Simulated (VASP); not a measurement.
**ZrCo2P17: single point with PBE**

System: ZrCo2P17.

```
P Co Zr
1.0
     6.23029   -0.04206   -0.13722
    -0.04206    6.58456   -0.07582
    -0.13722   -0.07582    6.50992
P Co Zr
17 2 1
Direct
  0.22473 0.71099 0.16044
  0.40382 0.00927 0.15332
  0.64251 0.68711 0.72850
  0.15960 0.96813 0.64500
  0.58093 0.90932 0.48178
  0.87378 0.14793 0.27441
  0.72460 0.44017 0.42331
  0.33132 0.64151 0.47305
  0.70904 0.80800 0.04737
  0.52028 0.33802 0.89087
  0.22965 0.28907 0.30812
  0.53623 0.55446 0.15392
  0.45511 0.23247 0.57088
  0.75691 0.12267 0.79057
  0.99146 0.66945 0.70972
  0.97993 0.78747 0.36865
  0.07846 0.10693 0.94040
  0.28168 0.59032 0.83560
  0.02063 0.30569 0.61341
  0.92110 0.45530 0.03491
```

| Property | Result |
| --- | --- |
| Program | VASP 6.6.1 |
| Task | single point |
| Functional | PBE |
| Potentials or basis | VASP PAW PBE potentials, release 64 (P, Co, Zr_sv) |
| Cutoff | 400 eV |
| k mesh | 1 × 1 × 1, shifted |
| Occupations | fermi-dirac, width 0.1267 eV |
| Spin | no spin polarisation |
| Dipole correction | no |
| Mended | yes |
| Further INCAR settings | LREAL = Auto; ALGO = Normal; EDIFF = 1e-06; NBANDS = 74; ISYM = -1 |

```yaml
Pressure: 18.8 GPa
Largest_force: 2.239 eV/Å
Band_gap_on_the_k_mesh: zero (an odd number of electrons rules out a gap without spin polarisation)
```

Forces on the atoms (eV/Å):
```
P   -0.361  1.002 -1.969
P    0.202 -0.075 -0.619
P   -0.540 -1.159  0.947
P    0.688  0.572  0.629
P   -0.215  0.770 -1.309
P    0.179  0.917  1.232
P    1.241 -0.769  0.263
P   -0.454 -0.119  1.732
P    0.075  1.049 -0.077
P   -0.835  0.166  0.632
P   -1.010  0.426 -0.500
P    0.409 -1.173  1.270
P    0.035 -0.801 -0.578
P    1.280  0.456 -0.265
P   -1.046 -0.912 -1.628
P   -1.256  0.068  0.596
P    1.162  0.323  0.146
Co   1.176  0.507 -0.219
Co  -0.005 -0.547  0.437
Zr  -0.724 -0.701 -0.720
```

Stress tensor (GPa, compression positive):
```
22.75 -3.64  4.49
-3.64 14.89 -0.19
 4.49 -0.19 18.82
```

Levels at points of the mesh, in eV from the Fermi level:
```csv
k point,band 53,band 54,band 55,band 56,band 57,band 58,band 59,band 60,band 61,band 62
"(0.25, 0.25, 0.25)",-0.99,-0.82,-0.69,-0.63,-0.31,0.09,0.15,0.48,0.70,0.75
```

Wall time 56 s on 1 thread of Intel(R) Xeon(R) Platinum 8259CL CPU @ 2.50GHz (Skylake/Cascade Lake) (shared host), peak memory 0.27 GiB.

Caveat: the atoms stand as in a frame of molecular dynamics; the run has no spin polarisation. Spin polarisation is off, so any magnetic state and its effect on volume and gap are missing.
